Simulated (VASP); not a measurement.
# Hf: single point with PBEsol

Hf:

```xyz
1
Lattice="-1.5881 1.5881 1.5881 1.5881 -1.5881 1.5881 1.5881 1.5881 -1.5881" Properties=species:S:1:pos:R:3 pbc="T T T"
Hf    0.0000    0.0000    0.0000
```

This isn't the form of Hf at room conditions, which is hcp.

```yaml
Program: VASP 6.6.1
Task: single point
Functional: PBEsol
Potentials_or_basis: VASP PAW PBE potentials, release 64 (Hf_pv)
Cutoff: 500 eV
k_mesh: 8 × 8 × 8
Occupations: gaussian, width 0.1 eV
Spin: no spin polarisation
Dipole_correction: no
Further_INCAR_settings: ALGO = Normal; EDIFF = 1e-06; NBANDS = 11
```

```
Pressure               : 49.4 GPa
Band gap on the k mesh : zero (bands 5 and 6 overlap by 2.86 eV)
```

Levels at points of the mesh, in eV from the Fermi level:
| k point | band 2 | band 3 | band 4 | band 5 | band 6 | band 7 | band 8 | band 9 |
| --- | --- | --- | --- | --- | --- | --- | --- | --- |
| (0.00, 0.00, 0.00) | -28.56 | -28.56 | -8.04 | 1.57 | 1.57 | 1.57 | 5.44 | 5.44 |
| (0.50, 0.00, 0.00) | -29.28 | -28.60 | -4.71 | -1.42 | 2.98 | 5.57 | 6.94 | 10.96 |
| (0.50, 0.50, 0.50) | -30.12 | -30.12 | -4.49 | -4.49 | 9.55 | 9.55 | 9.55 | 10.48 |

Run time: 3.8 s on 1 thread of Intel Xeon 8259CL, with other jobs on the host, peak memory 0.13 GiB.

Caveat: the cell stands under pressure; the PAW data sets were made with another functional, which shifts forces and pressure a little; spin-orbit coupling is left out, which moves the levels of the heavy elements.
